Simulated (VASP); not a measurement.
# Al2Ru (I4/mmm) in VASP: notebook

Al2Ru is run at these levels: LDA; tasks: single point.

All numbers are computed with VASP 6.6.1; they aren't measurements. Logs are shortened: lines on timing, memory, paths and dates and some standing lists are left out, and cuts for length are marked.

## (1) The cell of the first run

The structure is tetragonal, space group I4/mmm (No. 139). The conventional cell has a = 2.916 Å, b = 2.916 Å, c = 7.858 Å, α = 90.00°, β = 90.00°, γ = 90.00°. Within 3.2 Å of Al (site symmetry 4mm) lie 5 Ru at 2.41 to 2.68 Å and 9 Al at 2.50 to 2.92 Å. Ru (site symmetry 4/mmm) has 10 Al at 2.41 to 2.68 Å and 4 Ru at 2.92 Å within 3.2 Å.

## (2) Single point, LDA, collinear spin, ferromagnetic start (11.14 Å³/atom)

Input file INCAR:

```
SYSTEM = Al2Ru
  PREC = Accurate
  ENCUT = 520
  EDIFF = 1E-6
  ISMEAR = 0
  SIGMA = 0.15
  LREAL = .FALSE.
  LASPH = .TRUE.
  NELM = 150
  ALGO = Normal
  ISIF = 2
  LWAVE = .FALSE.
  LCHARG = .TRUE.
  ISPIN = 2
  MAGMOM = 0 0 0.188
  LORBIT = 11
  NUPDOWN = 0.1875
  LMAXMIX = 4
  GGA = CA
  LELF = .TRUE.
  LVHAR = .TRUE.
  NBANDS = 21
```

Input file KPOINTS:

```
regular mesh
0
G
  20 20 20
  0 0 0
```

Input file POSCAR:

```
Al2Ru
1.0
   -1.4580974961      1.4580974961      3.9291205040
    1.4580974961     -1.4580974961      3.9291205040
    1.4580974961      1.4580974961     -3.9291205040
Al Ru
2 1
Direct
    0.6590860915      0.6590860915      0.0000000000
    0.3409139085      0.3409139085      0.0000000000
    0.0000000000      0.0000000000      0.0000000000
```

Potentials or basis: VASP PAW LDA potentials, release 64 (Al, Ru_pv).

Command:

```bash
cat potpaw_LDA.64/Al/POTCAR potpaw_LDA.64/Ru_pv/POTCAR > POTCAR
mpirun -np 1 vasp_std > vasp.out
```

OUTCAR:

```text
SYSTEM = Al2Ru
   PREC = Accurate
   ENCUT = 520
   EDIFF = 1E-6
   ISMEAR = 0
   LREAL = .FALSE.
   LASPH = .TRUE.
   NELM = 150
   ISIF = 2
   ISPIN = 2
   LORBIT = 11
   NUPDOWN = 0.1875
   GGA = CA

 ion  position               nearest neighbor table
   1  0.659  0.659  0.000-   3 2.41   3 2.41   3 2.41   3 2.41   2 2.50   2 2.51   2 2.51   2 2.51
                             2 2.51   3 2.68
   2  0.341  0.341  0.000-   3 2.41   3 2.41   3 2.41   3 2.41   1 2.50   1 2.51   1 2.51   1 2.51
                             1 2.51   3 2.68
   3  0.000  0.000  0.000-   1 2.41   1 2.41   1 2.41   2 2.41   1 2.41   2 2.41   2 2.41   2 2.41
                             1 2.68   2 2.68

  LATTYP: Found a body centered tetragonal cell.
 ALAT       =     2.9161949922
 C/A-ratio  =     2.6946898369

  Lattice vectors:

 A1 = (  -1.4580974961,   1.4580974961,   3.9291205040)
 A2 = (   1.4580974961,  -1.4580974961,   3.9291205040)
 A3 = (   1.4580974961,   1.4580974961,  -3.9291205040)

Analysis of symmetry for initial positions (statically):
=====================================================================
 Subroutine PRICEL returns:
 Original cell was already a primitive cell.

 Routine SETGRP: Setting up the symmetry group for a
 body centered tetragonal supercell.

 Subroutine GETGRP returns: Found 16 space group operations
 (whereof 16 operations were pure point group operations)
 out of a pool of 16 trial point group operations.

The static configuration has the point symmetry D_4h.

Analysis of symmetry for dynamics (positions and initial velocities):
=====================================================================
 Subroutine PRICEL returns:
 Original cell was already a primitive cell.

 Routine SETGRP: Setting up the symmetry group for a
 body centered tetragonal supercell.

 Subroutine GETGRP returns: Found 16 space group operations
 (whereof 16 operations were pure point group operations)
 out of a pool of 16 trial point group operations.

The dynamic configuration has the point symmetry D_4h.

Analysis of structural, dynamic, and magnetic symmetry:
=====================================================================
 Subroutine PRICEL returns:
 Original cell was already a primitive cell.

 Routine SETGRP: Setting up the symmetry group for a
 body centered tetragonal supercell.

 Subroutine GETGRP returns: Found 16 space group operations
 (whereof 16 operations were pure point group operations)
 out of a pool of 16 trial point group operations.

The overall configuration has the point symmetry D_4h.

 Subroutine INISYM returns: Found 16 space group operations
 (whereof 16 operations are pure point group operations),
 and found     1 'primitive' translations

----------------------------------------------------------------------------------------

                                     Primitive cell

  volume of cell :      33.4140

  direct lattice vectors                    reciprocal lattice vectors
    -1.458097496  1.458097496  3.929120504     0.000000000  0.342912598  0.127254942
     1.458097496 -1.458097496  3.929120504     0.342912598  0.000000000  0.127254942
     1.458097496  1.458097496 -3.929120504     0.342912598  0.342912598  0.000000000

  length of vectors
     4.437351074  4.437351074  4.437351074     0.365763407  0.365763407  0.484951646

  position of ions in fractional coordinates (direct lattice)
     0.659086092  0.659086092  0.000000000
     0.340913908  0.340913908  0.000000000
     0.000000000  0.000000000  0.000000000

  ion indices of the primitive-cell ions
   primitive index   ion index
                 1           1
                 2           2
                 3           3

----------------------------------------------------------------------------------------

 KPOINTS: regular mesh

Automatic generation of k-mesh.
 Grid dimensions read from file:
 generate k-points for:   20   20   20

 Generating k-lattice:

  Cartesian coordinates                     Fractional coordinates (reciprocal lattice)
     0.000000000  0.017145630  0.006362747     0.050000000 -0.000000000  0.000000000
     0.017145630  0.000000000  0.006362747    -0.000000000  0.050000000  0.000000000
     0.017145630  0.017145630  0.000000000     0.000000000  0.000000000  0.050000000

  Length of vectors
     0.018288170  0.018288170  0.024247582

  Shift w.r.t. Gamma in fractional coordinates (k-lattice)
     0.000000000  0.000000000  0.000000000

 Subroutine IBZKPT returns following result:
 ===========================================

 Found    641 irreducible k-points:

 Following reciprocal coordinates:
            Coordinates               Weight
  0.000000  0.000000  0.000000      1.000000
  0.050000 -0.000000  0.000000      8.000000
  0.100000  0.000000  0.000000      8.000000
  0.150000  0.000000  0.000000      8.000000
  0.200000  0.000000  0.000000      8.000000
  0.250000  0.000000 -0.000000      8.000000
[... 16 lines left out ...]
 -0.400000  0.050000  0.000000     16.000000
 -0.350000  0.050000  0.000000     16.000000
 [... further k-points ...]
   k-points           NKPTS =    641   k-points in BZ     NKDIM =    641   number of bands    NBANDS=     21
   number of dos      NEDOS =    301   number of ions     NIONS =      3
   total plane-waves  NPLWV =  46656
   dimension x,y,z NGX =    36 NGY =   36 NGZ =   36
   dimension x,y,z NGXF=    72 NGYF=   72 NGZF=   72
   ions per type =               2   1
   NGX,Y,Z   is equivalent  to a cutoff of  13.49, 13.49, 13.49 a.u.
   NGXF,Y,Z  is equivalent  to a cutoff of  26.97, 26.97, 26.97 a.u.
 SYSTEM =  Al2Ru
   PREC   = accura    normal or accurate (medium, high low for compatibility)
   ISTART =      0    job   : 0-new  1-cont  2-samecut
   ICHARG =      2    charge: 1-file 2-atom 10-const
   ISPIN  =      2    spin polarized calculation?
   LNONCOLLINEAR =      F non collinear calculations
   LSORBIT =      F    spin-orbit coupling
   LASPH  =      T    aspherical Exc in radial PAW
   ENCUT  =  520.0 eV  38.22 Ry    6.18 a.u.   8.25  8.25  8.25*2*pi/ulx,y,z
   NELM   =    150;   NELMIN=  2; NELMDL= -5     # of ELM steps
   EDIFF  = 0.1E-05   stopping-criterion for ELM
   LREAL  =      F    real-space projection
   EDIFFG = 0.1E-04   stopping-criterion for IOM
   NSW    =      0    number of steps for IOM
   IBRION =     -1    ionic relax: 0-MD 1-quasi-New 2-CG
   NFREE  =      0    steps in history (QN), initial steepest desc. (CG)
   ISIF   =      2    stress and relaxation
   ISYM   =      2    0-nonsym 1-usesym 2-fastsym
   POTIM  = 0.5000    time-step for ionic-motion
   TEBEG  =    0.0;   TEEND  =   0.0 temperature during run
   PSTRESS=    0.0 pullay stress
   NELECT =      20.0000    total number of electrons
   NUPDOWN=       0.1875    fix difference up-down
   EMIN   =  10.00;   EMAX   =-10.00  energy-range for DOS
   EFERMI =   0.00;   METHOD = LEGACY
   ISMEAR =     0;   SIGMA  =   0.15  broadening in eV -4-tet -1-fermi 0-gaus
   EFERMI_NEDOS =   21; number of points for ismear=-14 and -15
   IALGO  =     38    algorithm
   IMIX   =      4    mixing-type and parameters
     AMIX     =   0.40;   BMIX     =  1.00
     AMIX_MAG =   1.60;   BMIX_MAG =  1.00
  volume/ion in A,a.u.               =      11.14        75.16
  Fermi-wavevector in a.u.,A,eV,Ry     =   1.379670  2.607199 25.898559  1.903490
  Thomas-Fermi vector in A             =   2.504618
   LORBIT       =     11    0 simple, 1 ext, 2 COOP (PROOUT), +10 PAW based schemes
   GGA     = CA    functional components
   LHFCALC =     F    Hartree Fock is set to
   AEXX    =    0.0000 exact exchange contribution
   IVDW    =     0    specifies the selected vdW correction
   LEPSILON=     F    determine dielectric tensor
   LRPA    =     F    only Hartree local field effects (RPA)
 spin polarized calculation
 Gauss-broadening in eV      SIGMA  =   0.15
  energy-cutoff  :      520.00
  volume of cell :       33.41
 maximum number of plane-waves:       931
 NGX is ok and might be reduce to    36

 number of electron      20.0000001 magnetization       0.1874996

 Free energy of the ion-electron system (eV)
  ---------------------------------------------------
  ext. energy  EPLUGINS =         0.00000000
  ---------------------------------------------------
  free energy    TOTEN  =       -20.10492143 eV

  energy without entropy =      -20.09673770  energy(sigma->0) =      -20.10082956

 E-fermi :  13.0424     XC(G=0): -13.1270

 val. band max:       13.9013341522   @ k =  -0.3500  -0.3500   0.0500
 cond. band min:      13.0626499039   @ k =   0.3500   0.3000   0.1500
 fundamental gap:     -0.8386842483
 Fermi energy:        13.9133215177

 spin component 1

 k-point     1 :       0.0000    0.0000    0.0000
  band No.  band energies     occupation
      1     -29.1314      1.00000
      2     -29.1161      1.00000
      3     -29.1161      1.00000
      4       1.1099      1.00000
      5       6.7696      1.00000
      6       8.4283      1.00000
[... 13 lines left out ...]
     20      27.8757      0.00000
     21      31.5474      0.00000

 k-point     2 :       0.0500   -0.0000    0.0000
  band No.  band energies     occupation
      1     -29.1307      1.00000
      2     -29.1235      1.00000
      3     -29.1154      1.00000
      4       1.1654      1.00000
      5       6.8028      1.00000
      6       8.4540      1.00000
[... 13 lines left out ...]
     20      28.1074      0.00000
     21      30.9578      0.00000

 k-point     3 :       0.1000    0.0000    0.0000
  band No.  band energies     occupation
      1     -29.1448      1.00000
      2     -29.1285      1.00000
      3     -29.1136      1.00000
      4       1.3305      1.00000
      5       6.8983      1.00000
      6       8.5276      1.00000
[... 13 lines left out ...]
     20      28.7928      0.00000
     21      29.8846      0.00000
[... 457 lines left out ...]
 k-point    23 :      -0.4000    0.0500    0.0000
  band No.  band energies     occupation
      1     -29.3827      1.00000
      2     -29.1035      1.00000
      3     -29.0994      1.00000
      4       4.1892      1.00000
      5       6.9167      1.00000
      6       8.1708      1.00000
[... 13 lines left out ...]
     20      27.2786      0.00000
     21      28.6640      0.00000

 k-point    24 :      -0.3500    0.0500    0.0000
  band No.  band energies     occupation
      1     -29.3505      1.00000
      2     -29.1067      1.00000
      3     -29.1023      1.00000
      4       3.5505      1.00000
      5       7.2828      1.00000
      6       8.2653      1.00000
[... 13 lines left out ...]
     20      28.1699      0.00000
     21      29.1570      0.00000

 [... further k-points ...]

 spin component 2

 k-point     1 :       0.0000    0.0000    0.0000
  band No.  band energies     occupation
      1     -29.0908      1.00000
      2     -29.0563      1.00000
      3     -29.0563      1.00000
      4       1.1704      1.00000
      5       6.8213      1.00000
      6       8.4993      1.00000
[... 13 lines left out ...]
     20      27.9081      0.00000
     21      31.6249      0.00000

 k-point     2 :       0.0500   -0.0000    0.0000
  band No.  band energies     occupation
      1     -29.0901      1.00000
      2     -29.0636      1.00000
      3     -29.0556      1.00000
      4       1.2259      1.00000
      5       6.8545      1.00000
      6       8.5249      1.00000
[... 13 lines left out ...]
     20      28.1455      0.00000
     21      31.0345      0.00000

 k-point     3 :       0.1000    0.0000    0.0000
  band No.  band energies     occupation
      1     -29.0880      1.00000
      2     -29.0850      1.00000
      3     -29.0537      1.00000
      4       1.3913      1.00000
      5       6.9496      1.00000
      6       8.5981      1.00000
[... 13 lines left out ...]
     20      28.8341      0.00000
     21      29.9610      0.00000
[... 457 lines left out ...]
 k-point    23 :      -0.4000    0.0500    0.0000
  band No.  band energies     occupation
      1     -29.3230      1.00000
      2     -29.0629      1.00000
      3     -29.0395      1.00000
      4       4.2532      1.00000
      5       6.9695      1.00000
      6       8.2294      1.00000
[... 13 lines left out ...]
     20      27.3308      0.00000
     21      28.7259      0.00000

 k-point    24 :      -0.3500    0.0500    0.0000
  band No.  band energies     occupation
      1     -29.2908      1.00000
      2     -29.0662      1.00000
      3     -29.0424      1.00000
      4       3.6138      1.00000
      5       7.3316      1.00000
      6       8.3279      1.00000
[... 13 lines left out ...]
     20      28.2211      0.00000
     21      29.2196      0.00000

 [... further k-points ...]
[... 5 lines left out ...]
  --------------------------------------------------------------------------------------
  -------------------------------------------------------------------------------------
  Total       10.9709319     10.9709319     11.1810547      0.0000000      0.0000000      0.0000000
  in kB      526.0483162    526.0483162    536.1235534      0.0000000      0.0000000      0.0000000
  external PRESSURE =     529.4067286 kB  Pullay stress =       0.0000000 kB

 VOLUME and BASIS-vectors are now :
 -----------------------------------------------------------------------------
  energy-cutoff  :      520.00
  volume of cell :       33.41
      direct lattice vectors                 reciprocal lattice vectors
    -1.458097496  1.458097496  3.929120504     0.000000000  0.342912598  0.127254942
     1.458097496 -1.458097496  3.929120504     0.342912598  0.000000000  0.127254942
     1.458097496  1.458097496 -3.929120504     0.342912598  0.342912598  0.000000000

 POSITION                                       TOTAL-FORCE (eV/Angst)
 -----------------------------------------------------------------------------------
      0.00000      0.00000      5.17926         0.000000      0.000000      0.774543
      0.00000      0.00000      2.67898         0.000000      0.000000     -0.774543
      0.00000      0.00000      0.00000        -0.000000     -0.000000      0.000000
 -----------------------------------------------------------------------------------
    total drift:                                0.000000     -0.000000     -0.000000

  FREE ENERGIE OF THE ION-ELECTRON SYSTEM (eV)
  ---------------------------------------------------
  free  energy   TOTEN  =       -20.1049214258 eV

  energy  without entropy=      -20.0967376987  energy(sigma->0) =      -20.10082956

 total charge

# of ion       s       p       d       tot
------------------------------------------
    1        0.437   0.529   0.000   0.966
    2        0.437   0.529   0.000   0.966
    3        0.409   6.408   6.435  13.252
--------------------------------------------------
tot          1.284   7.465   6.435  15.184

 magnetization (x)

# of ion       s       p       d       tot
------------------------------------------
    1        0.003   0.011   0.000   0.014
    2        0.003   0.011   0.000   0.014
    3        0.001   0.012   0.069   0.082
--------------------------------------------------
tot          0.007   0.035   0.069   0.111
```

It took 9.5 min on 1 thread of Intel Xeon 6975P-C (Granite Rapids), shared host; peak memory 0.71 GiB.

Results:

- Free energy: -20.1049 eV
- Pressure: 52.9 GPa
- Largest force: 0.775 eV/Å
- Net moment: 0.19 μB per cell
- Site moments: Al +0.01; Ru +0.08 μB
- Valence electrons inside the program's atomic spheres: Al 0.97; Ru 13.25

Forces on the atoms (eV/Å):
```
Al   0.000  0.000  0.775
Al   0.000  0.000 -0.775
Ru   0.000  0.000  0.000
```

Caveat: the cell stands under pressure; the total moment is fixed, so each spin has its own Fermi level and the state may be an excited one.

(Part 1 of 2 ends here.)
